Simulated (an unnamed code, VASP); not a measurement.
# ZrNiF6 in VASP and in the unnamed code

```
Zr Ni F
1.0
     0.00000    3.99560    3.99560
     3.99560    0.00000    3.99560
     3.99560    3.99560    0.00000
Zr Ni F
1 1 6
Cartesian
  0.0000 0.0000 0.0000
  3.9956 3.9956 3.9956
  2.0122 3.9956 3.9956
  5.9790 3.9956 3.9956
  3.9956 2.0122 3.9956
  3.9956 5.9790 3.9956
  3.9956 3.9956 2.0122
  3.9956 3.9956 5.9790
```

Alike in both runs: task single point; functional LDA; k mesh 5 × 5 × 5; occupations methfessel-paxton of order 1, width 0.05 eV; collinear spin.

|  | VASP | unnamed code |
| --- | --- | --- |
| version | VASP 6.6.1 | unnamed code |
| potentials or method | VASP PAW LDA potentials, release 64 (Zr_sv, Ni, F) | plane waves, PAW |
| plane-wave cutoff (eV) | 600 | 420 |
| valence electrons in the cell | 64 | 72 |

|  | VASP | unnamed code | unnamed code less VASP |
| --- | --- | --- | --- |
| gap on the k mesh at the Fermi level (eV) | 1.02 | 1.05 | +0.038 |
| net moment per atom (μB) | 0.25 | 0.25 | 0.000 |
| size of the moment on the site where the two differ most (μB) | 1.69 | 1.66 | -0.030 |

LDA's correlation is that of Perdew and Zunger in VASP and of Perdew and Wang (1992) in the unnamed code. Site moments also hang on the region over which each program counts them. VASP's potentials hold 64 valence electrons a cell and the unnamed code's 72, so a difference there can come from the potentials and not from the codes. The unnamed code's warnings: stability check not made.

Time and hardware:

- unnamed code: 13 s of wall time on 1 thread (processor not recorded), started by `dft run input.yaml --threads 1 --pin off --max-ram 3072MiB --backend cpu --events-out ev --progress --plain --runs-dir out`.

Each time is that of a single run on a host shared with other jobs, which can slow it. A run may also have computed things that aren't shown. The unnamed code was a development build. These times show the scale of the cost.
